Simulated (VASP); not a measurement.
# SnO2 (P1) in VASP: notebook, part 2 of 2

VASP 6.6.1. The steps go on from the part before.

## (5) Single point, LDA (atom 3 (O) moved by (+0.300, -0.150) A along [1 1 0] and z)

Input file INCAR:

```
PREC = Accurate ; ENCUT = 520
EDIFF = 1E-6 ; ISMEAR = 0
SIGMA = 0.05 ; LREAL = False
LASPH = True ; NELM = 80
ALGO = Normal ; ISIF = 2
LWAVE = False ; LCHARG = False
GGA = CA ; NBANDS = 35
```

Input file KPOINTS:

```
Automatic mesh
0
Gamma
  6 6 8
```

Input file POSCAR:

```
SnO2
1.0
    4.7212714761      0.0000000000      0.0000000000
    0.0000000000      4.7242464798      0.0000000000
    0.0000000000      0.0000000000      3.1900193999
Sn O
2 4
Direct
    0.5000000000      0.5000000000      0.5000000000
    0.0000000000      0.0000000000      0.0000000000
    0.3504980925      0.3514749487     -0.0470216576
    0.8055669685      0.1934278808      0.5000000000
    0.1944330315      0.8065721192      0.5000000000
    0.6944330315      0.6934278808      0.0000000000
```

Potentials or basis: VASP PAW LDA potentials, release 64 (Sn_d, O).

Started as:

```
> cat potpaw_LDA.64/Sn_d/POTCAR potpaw_LDA.64/O/POTCAR > POTCAR
> mpirun -np 1 vasp_std > vasp.out
```

OUTCAR:

```text
PREC = Accurate
   ENCUT = 520
   EDIFF = 1E-6
   ISMEAR = 0
   LREAL = False
   LASPH = True
   NELM = 80
   ISIF = 2
   GGA = CA

 ion  position               nearest neighbor table
   1  0.500  0.500  0.500-   3 1.75   3 2.01   5 2.04   4 2.04   6 2.05   6 2.05   2 3.70   2 3.70
                             2 3.70   2 3.70   2 3.70   2 3.70   2 3.70   2 3.70
   2  0.000  0.000  0.000-   6 2.04   5 2.05   4 2.05   4 2.05   5 2.05   3 2.35   1 3.70   1 3.70
                             1 3.70   1 3.70   1 3.70   1 3.70   1 3.70   1 3.70
   3  0.350  0.351  0.953-   1 1.75   1 2.01   2 2.35
   4  0.806  0.193  0.500-   1 2.04   2 2.05   2 2.05
   5  0.194  0.807  0.500-   1 2.04   2 2.05   2 2.05
[... 1122 lines left out ...]
  Total        3.8255483      3.7728280      8.4162970      1.5581119     -2.9587090     -2.9808289
  in kB       86.1428885     84.9557434    189.5163958     35.0852342    -66.6235844    -67.1216753
  external PRESSURE =     120.2050092 kB  Pullay stress =       0.0000000 kB

 VOLUME and BASIS-vectors are now :
 -----------------------------------------------------------------------------
  energy-cutoff  :      520.00
  volume of cell :       71.15
      direct lattice vectors                 reciprocal lattice vectors
     4.721271476  0.000000000  0.000000000     0.211807350  0.000000000  0.000000000
     0.000000000  4.724246480  0.000000000     0.000000000  0.211673968  0.000000000
     0.000000000  0.000000000  3.190019400     0.000000000  0.000000000  0.313477717

 POSITION                                       TOTAL-FORCE (eV/Angst)
 -----------------------------------------------------------------------------------
      2.36064      2.36212      1.59501         3.343981      3.327858     -5.288216
      0.00000      0.00000      0.00000         0.162834      0.160254     -0.104904
      1.65480      1.66045      3.04002        -5.539315     -5.525325      5.691866
      3.80330      0.91380      1.59501         0.772252     -0.116368     -0.264467
      0.91797      3.81045      1.59501        -0.120087      0.776612     -0.265064
      3.27861      3.27592      0.00000         1.380335      1.376970      0.230785
 -----------------------------------------------------------------------------------
    total drift:                                0.000466      0.000359     -0.000660

  FREE ENERGIE OF THE ION-ELECTRON SYSTEM (eV)
  ---------------------------------------------------
  free  energy   TOTEN  =       -40.8562568030 eV

  energy  without entropy=      -40.8562568030  energy(sigma->0) =      -40.85625680
```

OSZICAR:

```text
N       E                     dE             d eps       ncg     rms          rms(c)
DAV:   1     0.634559086074E+03    0.63456E+03   -0.25631E+04 11584   0.233E+03
DAV:   2     0.530877828484E+02   -0.58147E+03   -0.54743E+03 11184   0.615E+02
DAV:   3    -0.425106158541E+02   -0.95598E+02   -0.93998E+02 11136   0.209E+02
DAV:   4    -0.474227822720E+02   -0.49122E+01   -0.48768E+01 13119   0.514E+01
DAV:   5    -0.475519891625E+02   -0.12921E+00   -0.12904E+00 12748   0.877E+00    0.168E+01
DAV:   6    -0.409007756571E+02    0.66512E+01   -0.18085E+01 16697   0.694E+01    0.668E+00
DAV:   7    -0.409581915424E+02   -0.57416E-01   -0.23904E+00 11563   0.873E+00    0.344E+00
DAV:   8    -0.408736984665E+02    0.84493E-01   -0.26265E-01 16243   0.528E+00    0.846E-01
DAV:   9    -0.408560040357E+02    0.17694E-01   -0.41550E-02 16513   0.340E+00    0.136E-01
DAV:  10    -0.408562810057E+02   -0.27697E-03   -0.48319E-03 11950   0.535E-01    0.103E-01
DAV:  11    -0.408562558871E+02    0.25119E-04   -0.44016E-04 16226   0.191E-01    0.407E-02
DAV:  12    -0.408562568543E+02   -0.96717E-06   -0.45417E-05 13079   0.646E-02    0.146E-02
DAV:  13    -0.408562568030E+02    0.51239E-07   -0.72606E-06 12742   0.295E-02
   1 F= -.40856257E+02 E0= -.40856257E+02  d E =-.144313E-11
```

It took 3.1 min on 1 thread of Intel Xeon 8481C, shared host; peak memory 0.36 GiB.

Results:

* Free energy: -40.8563 eV
* Pressure: 12.0 GPa
* Largest force: 9.675 eV/Å
* Band gap on the k mesh: 1.27 eV

Forces in eV/Å, atoms in the order of the input:
```
Sn   3.344  3.328 -5.288
Sn   0.163  0.160 -0.105
O   -5.539 -5.525  5.692
O    0.772 -0.116 -0.264
O   -0.120  0.777 -0.265
O    1.380  1.377  0.231
```

Levels at points of the mesh, in eV from the valence-band top:
```tsv
k point	band 22	band 23	band 24	band 25	band 26	band 27	band 28	band 29	band 30	band 31
(0.00, 0.00, 0.00)	-1.40	-1.02	-0.97	-0.64	0.00	1.27	5.59	6.10	6.32	10.28
(0.50, 0.00, 0.00)	-1.71	-1.35	-1.00	-0.90	-0.50	3.77	4.70	6.53	6.83	9.49
(0.00, 0.50, 0.00)	-1.73	-1.35	-1.00	-0.90	-0.50	3.78	4.71	6.55	6.85	9.49
(0.50, 0.50, 0.00)	-1.48	-1.40	-1.07	-1.06	-0.76	3.67	5.09	6.93	7.32	9.67
(0.00, 0.00, 0.50)	-1.91	-1.83	-1.58	-1.40	-1.26	5.04	7.30	8.39	9.76	10.07
(0.50, 0.00, 0.50)	-1.74	-1.24	-1.01	-0.75	-0.46	5.28	7.46	7.69	8.03	10.30
(0.00, 0.50, 0.50)	-1.73	-1.25	-1.01	-0.75	-0.46	5.28	7.45	7.69	8.03	10.31
(0.50, 0.50, 0.50)	-1.78	-1.24	-1.19	-0.96	-0.68	4.35	5.98	8.07	8.61	10.01
```

Caveat: the cell differs from its parent crystal (atom 3 (O) moved by (+0.300, -0.150) A along [1 1 0] and z); the stress differs along the axes, from 8 to 19 GPa; spin-orbit coupling is left out, which moves the levels of the heavy elements; forces of over 1 eV/Å act on the atoms, so gaps and moduli don't describe the material at rest.

## (6) Single point, LDA (atom 3 (O) moved by (-0.150, -0.150) A along [1 1 0] and z)

Input file INCAR:

```
SYSTEM = SnO2
PREC = Accurate ; ENCUT = 520
EDIFF = 1E-7 ; ISMEAR = 0
SIGMA = 0.05 ; LREAL = .False.
LASPH = .True. ; NELM = 60
ALGO = Normal ; ISIF = 2
LWAVE = .False. ; LCHARG = .False.
GGA = CA ; NBANDS = 35
```

Input file KPOINTS:

```
Automatic mesh
0
Gamma
  6 6 8
  0 0 0
```

Changes to POSCAR since step 5:

```diff
@@ -10,3 +10,3 @@
     0.0000000000      0.0000000000      0.0000000000
-    0.3504980925      0.3514749487     -0.0470216576
+    0.2831014065      0.2841207044     -0.0470216576
     0.8055669685      0.1934278808      0.5000000000
```

Potentials or basis: VASP PAW LDA potentials, release 64 (Sn_d, O).

Started as:

```
> cat potpaw_LDA.64/Sn_d/POTCAR potpaw_LDA.64/O/POTCAR > POTCAR
> mpirun -np 1 vasp_std > vasp.out
```

OUTCAR:

```text
SYSTEM = SnO2
   PREC = Accurate
   ENCUT = 520
   EDIFF = 1E-7
   ISMEAR = 0
   LREAL = .False.
   LASPH = .True.
   NELM = 60
   ISIF = 2
   GGA = CA

 ion  position               nearest neighbor table
   1  0.500  0.500  0.500-   3 2.04   4 2.04   5 2.04   6 2.05   6 2.05   3 2.27   2 3.70   2 3.70
                             2 3.70   2 3.70   2 3.70   2 3.70   2 3.70   2 3.70
   2  0.000  0.000  0.000-   3 1.90   6 2.04   5 2.05   4 2.05   4 2.05   5 2.05   1 3.70   1 3.70
                             1 3.70   1 3.70   1 3.70   1 3.70   1 3.70   1 3.70
   3  0.283  0.284  0.953-   2 1.90   1 2.04   1 2.27
   4  0.806  0.193  0.500-   1 2.04   2 2.05   2 2.05
[... 1123 lines left out ...]
  Total        1.3377023      1.3559846      0.4920180      1.4756636     -0.4094121     -0.4152151
  in kB       30.1220984     30.5337735     11.0791572     33.2286817     -9.2190541     -9.3497255
  external PRESSURE =      23.9116764 kB  Pullay stress =       0.0000000 kB

 VOLUME and BASIS-vectors are now :
 -----------------------------------------------------------------------------
  energy-cutoff  :      520.00
  volume of cell :       71.15
      direct lattice vectors                 reciprocal lattice vectors
     4.721271476  0.000000000  0.000000000     0.211807350  0.000000000  0.000000000
     0.000000000  4.724246480  0.000000000     0.000000000  0.211673968  0.000000000
     0.000000000  0.000000000  3.190019400     0.000000000  0.000000000  0.313477717

 POSITION                                       TOTAL-FORCE (eV/Angst)
 -----------------------------------------------------------------------------------
      2.36064      2.36212      1.59501        -0.517551     -0.517039     -0.638814
      0.00000      0.00000      0.00000        -1.265246     -1.268816      0.143874
      1.33660      1.34226      3.04002         2.632572      2.635899      1.055223
      3.80330      0.91380      1.59501        -0.527784      0.107358     -0.281397
      0.91797      3.81045      1.59501         0.106870     -0.531786     -0.280935
      3.27861      3.27592      0.00000        -0.428860     -0.425616      0.002050
 -----------------------------------------------------------------------------------
    total drift:                                0.000252      0.000085     -0.000329

  FREE ENERGIE OF THE ION-ELECTRON SYSTEM (eV)
  ---------------------------------------------------
  free  energy   TOTEN  =       -41.9088037638 eV

  energy  without entropy=      -41.9088037638  energy(sigma->0) =      -41.90880376
```

stdout:

```text
POSCAR found type information on POSCAR SnO
 POSCAR found :  2 types and       6 ions
 scaLAPACK will be used
 LDA part: xc-table for (Slater(with rela. corr.)+CA(PZ))
 , standard interpolation
 POSCAR, INCAR and KPOINTS ok, starting setup
 FFT: planning ... GRIDC
 FFT: planning ... GRID_SOFT
 FFT: planning ... GRID
 WAVECAR not read
 entering main loop
```

It took 3.9 min on 1 thread of Intel Xeon 8481C, shared host; peak memory 0.36 GiB.

What came out:

| Item | Value |
| --- | --- |
| Free energy | -41.9088 eV |
| Pressure | 2.4 GPa |
| Largest force | 3.872 eV/Å |
| Band gap on the k mesh | 1.04 eV |

Forces on the atoms (eV/Å):
```
Sn  -0.518 -0.517 -0.639
Sn  -1.265 -1.269  0.144
O    2.633  2.636  1.055
O   -0.528  0.107 -0.281
O    0.107 -0.532 -0.281
O   -0.429 -0.426  0.002
```

Caveat: the cell differs from its parent crystal (atom 3 (O) moved by (-0.150, -0.150) A along [1 1 0] and z); spin-orbit coupling is left out, which moves the levels of the heavy elements; forces of over 1 eV/Å act on the atoms, so gaps and moduli don't describe the material at rest.

## (7) Single point, LDA (atom 3 (O) moved by (+0.150, -0.150) A along [1 1 0] and z)

Input file INCAR:

```
SYSTEM = SnO2
  PREC = Accurate
  ENCUT = 520
  EDIFF = 1E-6
  ISMEAR = 0
  SIGMA = 0.05
  LREAL = .FALSE.
  LASPH = .TRUE.
  NELM = 100
  ALGO = Normal
  ISIF = 2
  LWAVE = .FALSE.
  LCHARG = .TRUE.
  LELF = .TRUE.
  LVHAR = .TRUE.
  NBANDS = 35
```

Input file KPOINTS:

```
regular mesh
0
G
  6 6 8
  0 0 0
```

Changes to POSCAR since step 6:

```diff
@@ -10,3 +10,3 @@
     0.0000000000      0.0000000000      0.0000000000
-    0.2831014065      0.2841207044     -0.0470216576
+    0.3280325305      0.3290235340     -0.0470216576
     0.8055669685      0.1934278808      0.5000000000
```

Started as:

```
> cat potpaw_LDA.64/Sn_d/POTCAR potpaw_LDA.64/O/POTCAR > POTCAR
> mpirun -np 1 vasp_std > vasp.out
```

It took 3.5 min on 1 thread of Intel Xeon 8481C, shared host; peak memory 0.36 GiB.

It converged, with:

```yaml
Free_energy: -41.7601 eV
Pressure: 5.5 GPa
Largest_force: 5.515 eV/Å
Band_gap_on_the_k_mesh: 1.27 eV
```

Forces in eV/Å, atoms in the order of the input:
```
Sn   1.720  1.713 -3.019
Sn   0.344  0.344 -0.105
O   -3.002 -2.998  3.523
O    0.430 -0.074 -0.261
O   -0.077  0.431 -0.261
O    0.585  0.585  0.123
```

Stress tensor (GPa, compression positive):
```
 4.27  1.13 -4.12
 1.13  4.21 -4.09
-4.12 -4.09  8.10
```

Levels at points of the mesh, in eV from the valence-band top:
```tsv
k point	band 22	band 23	band 24	band 25	band 26	band 27	band 28	band 29	band 30	band 31
(0.00, 0.00, 0.00)	-1.32	-1.15	-0.87	-0.73	0.00	1.27	5.77	6.10	6.20	10.22
(0.50, 0.00, 0.00)	-1.86	-1.29	-1.12	-0.80	-0.57	4.05	4.57	6.67	6.80	10.07
(0.00, 0.50, 0.00)	-1.87	-1.29	-1.12	-0.80	-0.57	4.06	4.57	6.69	6.82	10.07
(0.50, 0.50, 0.00)	-1.76	-1.41	-1.22	-0.99	-0.82	4.20	4.96	7.13	7.30	10.13
(0.00, 0.00, 0.50)	-2.26	-1.87	-1.56	-1.32	-1.26	5.56	6.74	8.97	9.88	10.22
(0.50, 0.00, 0.50)	-1.67	-1.19	-1.08	-0.73	-0.61	5.80	7.04	7.76	8.01	10.53
(0.00, 0.50, 0.50)	-1.66	-1.20	-1.08	-0.72	-0.61	5.80	7.04	7.76	8.01	10.55
(0.50, 0.50, 0.50)	-2.16	-1.09	-1.08	-0.89	-0.78	4.60	5.41	8.29	8.65	10.53
```

Caveat: the cell differs from its parent crystal (atom 3 (O) moved by (+0.150, -0.150) A along [1 1 0] and z); the cell stands under pressure; spin-orbit coupling is left out, which moves the levels of the heavy elements; forces of over 1 eV/Å act on the atoms, so gaps and moduli don't describe the material at rest.

## (8) Overview

```tsv
cell	gap on the mesh (eV)	pressure (GPa)	largest force (eV/Å)
as given, atomic positions A	1.00	3.9	3.32
as given, atomic positions B	1.19	2.0	2.14
as given, atomic positions C	1.26	10.3	10.32
as given, atomic positions D	1.27	12.0	9.68
as given, atomic positions E	1.04	2.4	3.87
as given, atomic positions F	1.27	5.5	5.51
```

Alike in all rows: task single point; level LDA; potentials or basis VASP PAW LDA potentials, release 64 (Sn_d, O); no spin polarisation; k mesh 6 × 6 × 8; cutoff (eV) 520; smearing gaussian 0.05 eV.

Caveats: spin-orbit coupling is left out, which moves the levels of the heavy elements; forces of over 1 eV/Å act on the atoms, so gaps and moduli don't describe the material at rest; the cell stands under pressure (at least some runs); the stress differs along the axes, from 9 to 14 GPa (at least some runs); the stress differs along the axes, from 8 to 19 GPa (at least some runs).

Total energies depend on the potentials used, so only differences within one code and one set of settings carry meaning.
